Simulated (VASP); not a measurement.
ZrSb3: single point with PBE

Crystal: ZrSb3.

```xyz
8
Lattice="6.4939 0.0000 0.0000 -3.2469 5.6239 0.0000 0.0000 0.0000 5.5708" Properties=species:S:1:pos:R:3 pbc="T T T"
Zr    0.0000    3.7492    1.3927
Zr    3.2469    1.8746    4.1781
Sb    3.2469    3.6276    1.3927
Sb   -1.5181    4.6257    4.1781
Sb    1.7288    0.9981    1.3927
Sb    0.0000    1.9963    4.1781
Sb    4.7650    0.9981    1.3927
Sb    1.5181    4.6257    4.1781
```

| Item | Value |
| --- | --- |
| Program | VASP 6.6.1 |
| Task | single point |
| Functional | PBE |
| Potentials or basis | VASP PAW PBE potentials, release 64 (Zr_sv, Sb) |
| Cutoff | 520 eV |
| k mesh | 6 × 6 × 8 |
| Occupations | gaussian, width 0.1 eV |
| Spin | no spin polarisation |

* Pressure: 0.0 GPa
* Largest force: 0.019 eV/Å
* Band gap on the k mesh: zero (bands 27 and 28 overlap by 1.19 eV)

Forces in eV/Å, atoms in the order of the input:
```
Zr   0.000  0.000  0.000
Zr   0.000  0.000  0.000
Sb   0.000  0.019  0.000
Sb  -0.016  0.009  0.000
Sb  -0.016 -0.009  0.000
Sb   0.000 -0.019  0.000
Sb   0.016 -0.009  0.000
Sb   0.016  0.009  0.000
```

Levels at points of the mesh, in eV from the Fermi level:
```csv
k point,band 24,band 25,band 26,band 27,band 28,band 29,band 30,band 31
"(0.00, 0.00, 0.00)",-2.13,-2.13,0.03,0.19,0.24,0.24,0.77,0.85
"(0.50, 0.00, 0.00)",-1.19,-1.02,-0.96,-0.56,-0.34,0.05,0.13,0.58
"(0.00, 0.00, 0.50)",0.49,0.49,0.49,0.56,0.56,0.77,0.77,0.77
"(0.50, 0.00, 0.50)",-1.93,-1.17,-1.17,-0.12,-0.12,0.52,0.52,0.73
```

Run time: 2.2 min on 1 thread of Intel(R) Xeon(R) 6975P-C (Granite Rapids) (shared host), peak memory 0.43 GiB.

Caveat: spin-orbit coupling is left out, which moves the levels of the heavy elements.
